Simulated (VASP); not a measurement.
# Al16O24F (a cell with a defect) in VASP: a series of runs

Runs on Al16O24F (a cell with a defect). Level: PBE. Tasks: single point.

All numbers are computed with VASP 6.6.1; they aren't measurements. Logs are shortened: lines on timing, memory, paths and dates and some standing lists are left out, and cuts for length are marked.

## Step 1: The cell of the first run

The cell holds a defect, 41 atoms: a = 5.181 Å, b = 10.361 Å, c = 10.361 Å, α = 55.29°, β = 55.29°, γ = 55.29°.

## Step 2: Single point, PBE

File INCAR:

```
SYSTEM = Al16O24F
  PREC = Accurate
  ENCUT = 520
  EDIFF = 1E-6
  ISMEAR = -1
  SIGMA = 0.01
  LREAL = Auto
  LASPH = .True.
  NELM = 120
  ALGO = Normal
  ISIF = 2
  LWAVE = .False.
  LCHARG = .False.
  GGA = PE
  NBANDS = 126
  NELECT = 200.0
  GGA_COMPAT = .False.
```

File KPOINTS:

```
Automatic mesh
0
Gamma
  1 1 1
  0.25 0.25 0.25
```

File POSCAR:

```
Al16O24F
1.0
    2.4039417600      1.3879164200      4.3742070900
   -4.8078835200      2.7758328500      8.7484141900
    0.0000000000     -5.5516656900      8.7484141900
Al O F
16 24 1
Direct
    0.6433287606      0.3230460312      0.3267026528
    0.8540526111      0.4240545045      0.4284541175
    0.1504658736      0.0735823844      0.0702638728
    0.3530079247      0.1728674430      0.1774268947
    0.6583655038      0.3241356691      0.8247271179
    0.8631930101      0.4338954989      0.9272288695
    0.1482551984      0.0736511001      0.5754501707
    0.3527051252      0.1761687791      0.6765062055
    0.6477469783      0.8237711282      0.3225547596
    0.8521928802      0.9262954275      0.4236035164
    0.1372647875      0.5660407032      0.0718125707
    0.3420703583      0.6758024491      0.1743183920
    0.6474303915      0.8270748584      0.8216310936
    0.8499656996      0.9263606234      0.9287889655
    0.1464137241      0.5758893360      0.5706012597
    0.3571191025      0.6769040577      0.6723549217
    0.4424355319      0.0273408738      0.3767119653
    0.9409429846      0.1256041154      0.2770198709
    0.0556037877      0.3579959382      0.2460647238
    0.7484003366      0.2226788436      0.0279673495
    0.2485342027      0.2759204102      0.4779513898
    0.5107460267      0.4657294579      0.1389375859
    0.4432374117      0.0276955583      0.8717436281
    0.9481331397      0.1229090720      0.7794717619
    0.0673847117      0.3739560246      0.7186000273
    0.7461531733      0.2186047098      0.5351444935
    0.2800928316      0.2580578881      0.9644866674
    0.5585933320      0.4722002819      0.6251816181
    0.4418550059      0.5277445922      0.3738647542
    0.9330541289      0.6259911430      0.2804533317
    0.0523297418      0.8770308580      0.2195810100
    0.7203975057      0.7418599722      0.0345404765
    0.2542918654      0.7813338117      0.4639202995
    0.5572054569      0.9722350758      0.1273169573
    0.4896835162      0.5342239498      0.8601064966
    0.9448734569      0.6419247173      0.7530221199
    0.0595026785      0.8743462327      0.7220336560
    0.7519292479      0.7240162720      0.5211080562
    0.2520297077      0.7772650132      0.9710832718
    0.5580253784      0.9725904970      0.6223449394
    1.0002491479      0.4999218096     -0.0004433187
```

Potentials or basis: VASP PAW PBE potentials, release 64 (Al, O, F).

Command:

```bash
$ cat potpaw_PBE.64/Al/POTCAR potpaw_PBE.64/O/POTCAR potpaw_PBE.64/F/POTCAR > POTCAR
$ mpirun -np 1 vasp_std > vasp.out
```

OUTCAR:

```text
SYSTEM = Al16O24F
   PREC = Accurate
   ENCUT = 520
   EDIFF = 1E-6
   ISMEAR = -1
   LREAL = Auto
   LASPH = .True.
   NELM = 120
   ISIF = 2
   GGA = PE
   NELECT = 200.0

 ion  position               nearest neighbor table
   1  0.643  0.323  0.327-  21 1.87  18 1.88  22 1.88  19 1.97  29 1.98  26 2.03   2 2.70   8 2.80
                            12 2.83   4 2.84   2 3.23   6 3.23  10 3.25
   2  0.854  0.424  0.428-  28 1.87  30 1.87  21 1.88  19 1.88  26 2.01  29 2.03   1 2.70   7 2.81
                            15 2.83  11 2.84   1 3.23   5 3.25   9 3.26
   3  0.150  0.074  0.070-  31 1.87  23 1.87  20 1.88  27 1.88  18 2.01  34 2.02   4 2.69  14 2.79
                            10 2.83   6 2.87   8 3.21   4 3.26  12 3.26
   4  0.353  0.173  0.177-  19 1.87  17 1.87  20 1.88  34 1.95  18 1.99  27 2.04   3 2.69   9 2.79
                             5 2.83   1 2.84  11 3.19   3 3.26   7 3.26
   5  0.658  0.324  0.825-  24 1.89  27 1.89  28 1.90  20 1.95  25 1.98  35 2.00   6 2.75   8 2.79
                            16 2.83   4 2.83   6 3.23   2 3.25  14 3.26
   6  0.863  0.434  0.927-  41 1.81  35 1.93  27 1.95  36 1.95  22 1.96  25 2.09  20 2.10   5 2.75
                            15 2.84   3 2.87  11 2.88  13 3.19   5 3.23   1 3.23
   7  0.148  0.074  0.575-  26 1.87  37 1.87  17 1.87  40 1.98  21 1.98  24 1.98   8 2.68   2 2.81
                            10 2.82  14 2.83  16 3.25   8 3.25   4 3.26
   8  0.353  0.176  0.677-  26 1.84  23 1.84  25 1.85  21 1.95  24 1.98  40 2.00   7 2.68   5 2.79
                            13 2.79   1 2.80   3 3.21   7 3.25  15 3.26
   9  0.648  0.824  0.323-  33 1.84  34 1.84  30 1.85  38 1.95  31 1.98  17 2.00  10 2.68  12 2.79
                             4 2.79  16 2.80  14 3.21  10 3.25   2 3.26
  10  0.852  0.926  0.424-  33 1.87  18 1.87  40 1.87  17 1.98  38 1.98  31 1.98   9 2.68  15 2.81
                             7 2.82   3 2.83   1 3.25   9 3.25  13 3.26
  11  0.137  0.566  0.072-  41 1.81  22 1.93  32 1.95  19 1.96  35 1.96  30 2.09  39 2.10  12 2.75
                             2 2.84  14 2.87   6 2.88   4 3.19  12 3.23  16 3.23
  12  0.342  0.676  0.174-  31 1.89  32 1.89  29 1.90  39 1.95  30 1.98  22 2.00  11 2.75   9 2.79
                             1 2.83  13 2.83  11 3.23  15 3.25   3 3.26
  13  0.647  0.827  0.822-  36 1.87  40 1.87  39 1.88  23 1.95  37 1.99  32 2.03  14 2.69   8 2.79
                            12 2.83  16 2.84   6 3.19  14 3.26  10 3.26
  14  0.850  0.926  0.929-  24 1.87  34 1.87  39 1.88  32 1.88  37 2.01  23 2.02  13 2.69   3 2.79
                             7 2.83  11 2.87   9 3.21  13 3.26   5 3.26
  15  0.146  0.576  0.571-  29 1.87  25 1.87  38 1.88  36 1.88  33 2.01  28 2.03  16 2.70  10 2.81
                             2 2.83   6 2.84  16 3.23  12 3.25   8 3.26
  16  0.357  0.677  0.672-  38 1.87  37 1.88  35 1.88  36 1.97  28 1.98  33 2.03  15 2.70   9 2.80
                             5 2.83  13 2.84  15 3.23  11 3.23   7 3.25
  17  0.442  0.027  0.377-   4 1.87   7 1.87  10 1.98   9 2.00
  18  0.941  0.126  0.277-  10 1.87   1 1.88   4 1.99   3 2.01
  19  0.056  0.358  0.246-   4 1.87   2 1.88  11 1.96   1 1.97
  20  0.748  0.223  0.028-   3 1.88   4 1.88   5 1.95   6 2.10
  21  0.249  0.276  0.478-   1 1.87   2 1.88   8 1.95   7 1.98
  22  0.511  0.466  0.139-   1 1.88  11 1.93   6 1.96  12 2.00
[... 16 lines left out ...]
  39  0.252  0.777  0.971-  14 1.88  13 1.88  12 1.95  11 2.10
  40  0.558  0.973  0.622-  13 1.87  10 1.87   7 1.98   8 2.00
  41  0.000  0.500  1.000-  11 1.81   6 1.81

  LATTYP: Found a base centered monoclinic cell.
 ALAT       =    14.1357249055
 B/A-ratio  =     0.6802457681
 C/A-ratio  =     0.3664920511
 COS(beta)  =    -0.1016821385

  Lattice vectors:

 A1 = (   7.2118252800,  -1.3879164300,  -4.3742071000)
 A2 = (   2.4039417600,   6.9395821100,  -4.3742071000)
 A3 = (   2.4039417600,   1.3879164200,   4.3742070900)

Analysis of symmetry for initial positions (statically):
=====================================================================
 Subroutine PRICEL returns:
 Original cell was already a primitive cell.

 Routine SETGRP: Setting up the symmetry group for a
 base centered monoclinic supercell.

 Subroutine GETGRP returns: Found  1 space group operations
 (whereof  1 operations were pure point group operations)
 out of a pool of  4 trial point group operations.

The static configuration has the point symmetry C_1 .

Analysis of symmetry for dynamics (positions and initial velocities):
=====================================================================
 Subroutine PRICEL returns:
 Original cell was already a primitive cell.

 Routine SETGRP: Setting up the symmetry group for a
 base centered monoclinic supercell.

 Subroutine GETGRP returns: Found  1 space group operations
 (whereof  1 operations were pure point group operations)
 out of a pool of  4 trial point group operations.

The dynamic configuration has the point symmetry C_1 .

 Subroutine INISYM returns: Found  1 space group operations
 (whereof  1 operations are pure point group operations),
 and found     1 'primitive' translations
[... 111 lines left out ...]

  Cartesian coordinates                     Fractional coordinates (reciprocal lattice)
     0.207991728  0.120084080  0.076204287     1.000000000  0.000000000  0.000000000
    -0.103995864  0.060042040  0.038102144    -0.000000000  1.000000000  0.000000000
    -0.000000000 -0.120084080  0.038102144     0.000000000  0.000000000  1.000000000

  Length of vectors
     0.251967932  0.125983966  0.125983966

  Shift w.r.t. Gamma in fractional coordinates (k-lattice)
     0.250000000  0.250000000  0.250000000

 Subroutine IBZKPT returns following result:
 ===========================================

 Found      1 irreducible k-points:

 Following reciprocal coordinates:
            Coordinates               Weight
  0.250000  0.250000  0.250000      2.000000
   k-points           NKPTS =      1   k-points in BZ     NKDIM =      1   number of bands    NBANDS=    126
   number of dos      NEDOS =    301   number of ions     NIONS =     41
   total plane-waves  NPLWV = 256000
   dimension x,y,z NGX =    40 NGY =   80 NGZ =   80
   dimension x,y,z NGXF=    80 NGYF=  160 NGZF=  160
   ions per type =              16  24   1
   NGX,Y,Z   is equivalent  to a cutoff of  12.84, 12.84, 12.84 a.u.
   NGXF,Y,Z  is equivalent  to a cutoff of  25.67, 25.67, 25.67 a.u.
 SYSTEM =  Al16O24F
   PREC   = accura    normal or accurate (medium, high low for compatibility)
   ISTART =      0    job   : 0-new  1-cont  2-samecut
   ICHARG =      2    charge: 1-file 2-atom 10-const
   ISPIN  =      1    spin polarized calculation?
   LNONCOLLINEAR =      F non collinear calculations
   LSORBIT =      F    spin-orbit coupling
   LASPH  =      T    aspherical Exc in radial PAW
   ENCUT  =  520.0 eV  38.22 Ry    6.18 a.u.   9.63 19.27 19.27*2*pi/ulx,y,z
   NELM   =    120;   NELMIN=  2; NELMDL= -5     # of ELM steps
   EDIFF  = 0.1E-05   stopping-criterion for ELM
   LREAL  =      T    real-space projection
   EDIFFG = 0.1E-04   stopping-criterion for IOM
   NSW    =      0    number of steps for IOM
   IBRION =     -1    ionic relax: 0-MD 1-quasi-New 2-CG
   NFREE  =      0    steps in history (QN), initial steepest desc. (CG)
   ISIF   =      2    stress and relaxation
   ISYM   =      2    0-nonsym 1-usesym 2-fastsym
   POTIM  = 0.5000    time-step for ionic-motion
   TEBEG  =    0.0;   TEEND  =   0.0 temperature during run
   PSTRESS=    0.0 pullay stress
   NELECT =     200.0000    total number of electrons
   NUPDOWN=      -1.0000    fix difference up-down
   EMIN   =  10.00;   EMAX   =-10.00  energy-range for DOS
   EFERMI =   0.00;   METHOD = LEGACY
   ISMEAR =    -1;   SIGMA  =   0.01  broadening in eV -4-tet -1-fermi 0-gaus
   EFERMI_NEDOS =   21; number of points for ismear=-14 and -15
   IALGO  =     38    algorithm
   IMIX   =      4    mixing-type and parameters
     AMIX     =   0.40;   BMIX     =  1.00
     AMIX_MAG =   1.60;   BMIX_MAG =  1.00
  volume/ion in A,a.u.               =       8.54        57.65
  Fermi-wavevector in a.u.,A,eV,Ry     =   1.358164  2.566558 25.097435  1.844609
  Thomas-Fermi vector in A             =   2.485021
   LORBIT       =      0    0 simple, 1 ext, 2 COOP (PROOUT), +10 PAW based schemes
   GGA     = PE    functional components
   LHFCALC =     F    Hartree Fock is set to
   AEXX    =    0.0000 exact exchange contribution
   IVDW    =     0    specifies the selected vdW correction
   LEPSILON=     F    determine dielectric tensor
   LRPA    =     F    only Hartree local field effects (RPA)
 non-spin polarized calculation
  energy-cutoff  :      520.00
  volume of cell :      350.27
 maximum number of plane-waves:      9444
 NGX is ok and might be reduce to    40

 number of electron     200.0000008 magnetization

 Free energy of the ion-electron system (eV)
  ---------------------------------------------------
  ext. energy  EPLUGINS =         0.00000000
  ---------------------------------------------------
  free energy    TOTEN  =      -291.04988458 eV

  energy without entropy =     -291.04988458  energy(sigma->0) =     -291.04988458

 E-fermi :   6.9129     XC(G=0): -11.6959

 val. band max:        6.6337762755   @ k =   0.2500   0.2500   0.2500
 cond. band min:      12.7301331296   @ k =   0.2500   0.2500   0.2500
 fundamental gap:      6.0963568541
 Fermi energy:         6.9129078720

 k-point     1 :       0.2500    0.2500    0.2500
  band No.  band energies     occupation
      1     -15.9843      2.00000
      2     -12.8446      2.00000
      3     -11.9531      2.00000
      4     -11.9217      2.00000
      5     -11.8694      2.00000
      6     -11.7154      2.00000
[... 104 lines left out ...]
    111      15.7769      0.00000
    112      15.9775      0.00000
 [bands above 112 left out]

------------------------ aborting loop because EDIFF is reached ----------------------------------------

  FORCE on cell =-STRESS in cart. coord.  units (eV):
  Direction    XX          YY          ZZ          XY          YZ          ZX
  --------------------------------------------------------------------------------------
  -------------------------------------------------------------------------------------
  Total       26.2911184     27.5247616     17.4480106     -0.3265901     -0.0116497     -1.0620678
  in kB      120.2601677    125.9030670     79.8102482     -1.4938804     -0.0532876     -4.8580837
  external PRESSURE =     108.6578276 kB  Pullay stress =       0.0000000 kB

 VOLUME and BASIS-vectors are now :
 -----------------------------------------------------------------------------
  energy-cutoff  :      520.00
  volume of cell :      350.27
      direct lattice vectors                 reciprocal lattice vectors
     2.403941760  1.387916420  4.374207090     0.207991728  0.120084080  0.076204287
    -4.807883520  2.775832850  8.748414190    -0.103995864  0.060042040  0.038102144
     0.000000000 -5.551665690  8.748414190    -0.000000000 -0.120084080  0.038102144

 POSITION                                       TOTAL-FORCE (eV/Angst)
 -----------------------------------------------------------------------------------
     -0.00664     -0.02414      8.49832        -0.000486      0.003791     -0.010956
      0.01429     -0.01618     11.19390         0.000300      0.003272      0.009564
      0.00794      0.02300      1.91660         0.000846     -0.002644     -0.010789
      0.01748     -0.01522      4.60865        -0.004200     -0.001363      0.010168
      0.02427     -2.76511     12.93055        -0.003658     -0.000010     -0.013756
     -0.01105     -2.74520     15.68346         0.002368      0.003113     -0.025056
[... 33 lines left out ...]
     -3.33464      0.01919     16.39407         0.002260      0.000615     -0.001297
     -2.40297     -4.16116     13.11915        -0.000904      0.000995      0.004162
 -----------------------------------------------------------------------------------
    total drift:                                0.007532      0.007947     -0.011778

  FREE ENERGIE OF THE ION-ELECTRON SYSTEM (eV)
  ---------------------------------------------------
  free  energy   TOTEN  =      -291.0498845785 eV

  energy  without entropy=     -291.0498845785  energy(sigma->0) =     -291.04988458
```

Run time: 3.2 min. Hardware: 1 thread of Intel Xeon (Emerald Rapids), shared host; peak memory 0.54 GiB.

Results:

- Free energy: -291.0499 eV
- Largest force: 0.025 eV/Å

Forces in eV/Å, atoms in the order of the input:
```
Al   0.000  0.004 -0.011
Al   0.000  0.003  0.010
Al   0.001 -0.003 -0.011
Al  -0.004 -0.001  0.010
Al  -0.004  0.000 -0.014
Al   0.002  0.003 -0.025
Al   0.000  0.005 -0.009
Al   0.002 -0.002  0.009
Al  -0.002  0.001 -0.010
Al   0.001 -0.004  0.008
Al  -0.001 -0.003  0.023
Al   0.004  0.000  0.015
Al   0.005  0.001 -0.010
Al   0.000  0.003  0.011
Al  -0.001 -0.004 -0.008
Al  -0.002 -0.002  0.010
O   -0.003  0.001  0.001
O   -0.003  0.000  0.000
O    0.004  0.002 -0.011
O    0.005 -0.001  0.003
O   -0.001 -0.001  0.001
O    0.002  0.000  0.005
O   -0.002 -0.002 -0.002
O    0.000 -0.003  0.001
O   -0.003  0.003  0.003
O   -0.001 -0.002  0.002
O   -0.001  0.005  0.008
O    0.002 -0.002  0.000
O   -0.002  0.003  0.000
O    0.002 -0.003 -0.003
O    0.002  0.003 -0.002
O    0.002 -0.004 -0.008
O   -0.001  0.002 -0.001
O    0.002  0.002  0.001
O   -0.003 -0.001 -0.004
O   -0.004 -0.001  0.010
O    0.002 -0.001 -0.001
O    0.003 -0.001 -0.002
O   -0.005  0.001 -0.003
O    0.002  0.001 -0.001
F   -0.001  0.001  0.004
```

Caveat: the k points lie up to 1.22 Å⁻¹ apart, too coarse for converged energies, forces and pressures; the cell carries a net charge on a neutralising background, which shifts energy and pressure; the cell is charged against a uniform background, so pressure and absolute levels hang on convention.

## Step 3: Single point, PBE

File INCAR:

```
PREC = Accurate
ENCUT = 520
EDIFF = 1E-6
ISMEAR = -1
SIGMA = 0.01
LREAL = Auto
LASPH = True
NELM = 120
ALGO = Normal
ISIF = 2
LWAVE = False
LCHARG = False
GGA = PE
NBANDS = 126
NELECT = 200.0
GGA_COMPAT = False
```

KPOINTS is that of step 2.

File POSCAR:

```
Al16O24F
1.0
    2.4039417600      1.3879164200      4.3742070900
   -4.8078835200      2.7758328500      8.7484141900
    0.0000000000     -5.5516656900      8.7484141900
Al O F
16 24 1
Direct
    0.6376089102      0.3253990408      0.3136273544
    0.8424008768      0.4279682812      0.4233323031
    0.1587721716      0.0783739980      0.0716877861
    0.3635944492      0.1809249073      0.1814069981
    0.6508115489      0.3239448406      0.8210771361
    0.8533812792      0.4310763532      0.9203646396
    0.1477444336      0.0752703372      0.5746114731
    0.3502770908      0.1823893450      0.6739151581
    0.6468161470      0.8242656733      0.3233949205
    0.8574393316      0.9259696491      0.4244915362
    0.1437325471      0.5803469782      0.0705411656
    0.3543367481      0.6820832685      0.1716230744
    0.6486360356      0.8291068692      0.8211724089
    0.8531277903      0.9301393229      0.9236976148
    0.1480803854      0.5761954529      0.5712951106
    0.3525661659      0.6772527903      0.6738055068
    0.4453124980      0.0066591277      0.3894672832
    0.9901433902      0.1137610846      0.2817467968
    0.0112278502      0.3925193050      0.2132818085
    0.7804738661      0.2181612169      0.0055560922
    0.2207546857      0.2881422567      0.4893552578
    0.5558886723      0.4996695497      0.1055696072
    0.4485096582      0.0331289426      0.8704325145
    0.9435752616      0.1253946716      0.7752194545
    0.0575855516      0.3809412821      0.7197080085
    0.7523303519      0.2246989441      0.5247768007
    0.2487890958      0.2816327582      0.9701992580
    0.5526883937      0.4731967196      0.6245578335
    0.4334121026      0.5340777167      0.3735077651
    0.9422203540      0.6274875095      0.2752774803
    0.0589347474      0.8788550477      0.2197445386
    0.7488610723      0.7315712599      0.0234857647
    0.2522990025      0.7747781519      0.4715229122
    0.5678225894      0.9722850846      0.1214673596
    0.4413322817      0.5306547240      0.8731361732
    0.9427950572      0.6303460549      0.7748732122
    0.0583778500      0.8760035333      0.7201134190
    0.7546729357      0.7175221219      0.5288896342
    0.2465637268      0.7888060981      0.9660941461
    0.5598382049      0.9756782626      0.6218777574
    0.5008745306      0.2530997674      0.2474451292
```

Potentials or basis: VASP PAW PBE potentials, release 64 (Al, O, F).

Command:

```bash
$ cat potpaw_PBE.64/Al/POTCAR potpaw_PBE.64/O/POTCAR potpaw_PBE.64/F/POTCAR > POTCAR
$ mpirun -np 1 vasp_std > vasp.out
```

Run time: 2 min. Hardware: 1 thread of Intel Xeon (Emerald Rapids), shared host; peak memory 0.54 GiB.

Results (log left out):

| Property | Result |
| --- | --- |
| Free energy | -291.0500 eV |
| Largest force | 0.027 eV/Å |

Forces in eV/Å, atoms in the order of the input:
```
Al   0.000  0.004  0.027
Al   0.008  0.004  0.011
Al  -0.006 -0.005 -0.015
Al   0.002  0.001 -0.027
Al   0.005 -0.003 -0.009
Al  -0.002 -0.011  0.011
Al   0.000  0.008 -0.014
Al  -0.003  0.001  0.010
Al  -0.008  0.000 -0.010
Al  -0.006  0.009  0.012
Al   0.007 -0.007 -0.007
Al   0.006  0.002  0.008
Al   0.002 -0.004 -0.007
Al  -0.004 -0.002  0.004
Al   0.006  0.001 -0.006
Al  -0.004 -0.001  0.008
O   -0.001 -0.009  0.006
O    0.002 -0.004 -0.005
O   -0.005  0.005  0.008
O    0.003 -0.003  0.008
O   -0.004  0.001 -0.004
O    0.002  0.005 -0.008
O    0.000 -0.002  0.000
O    0.000  0.002  0.001
O    0.002  0.001  0.007
O   -0.006 -0.007  0.001
O    0.000  0.007 -0.002
O   -0.006  0.000 -0.002
O    0.001  0.003 -0.001
O   -0.005 -0.001  0.005
O    0.005  0.003 -0.003
O    0.000  0.003  0.003
O    0.006 -0.003 -0.001
O    0.004 -0.004  0.000
O   -0.003  0.003 -0.004
O   -0.001  0.002  0.001
O    0.004  0.000 -0.002
O   -0.002  0.002 -0.003
O    0.001 -0.004  0.001
O    0.004  0.000  0.003
F   -0.004  0.001 -0.003
```

Levels at points of the mesh, in eV from the Fermi level:
```
           k point  band 98  band 99  band 100  band 101  band 102  band 103
(0.25, 0.25, 0.25)    -0.64    -0.32     -0.28      5.82      8.08      8.20
```

Caveat: the k points lie up to 1.22 Å⁻¹ apart, too coarse for converged energies, forces and pressures; the cell carries a net charge on a neutralising background, which shifts energy and pressure; the cell is charged against a uniform background, so pressure and absolute levels hang on convention.

(Part 1 of 3 ends here.)
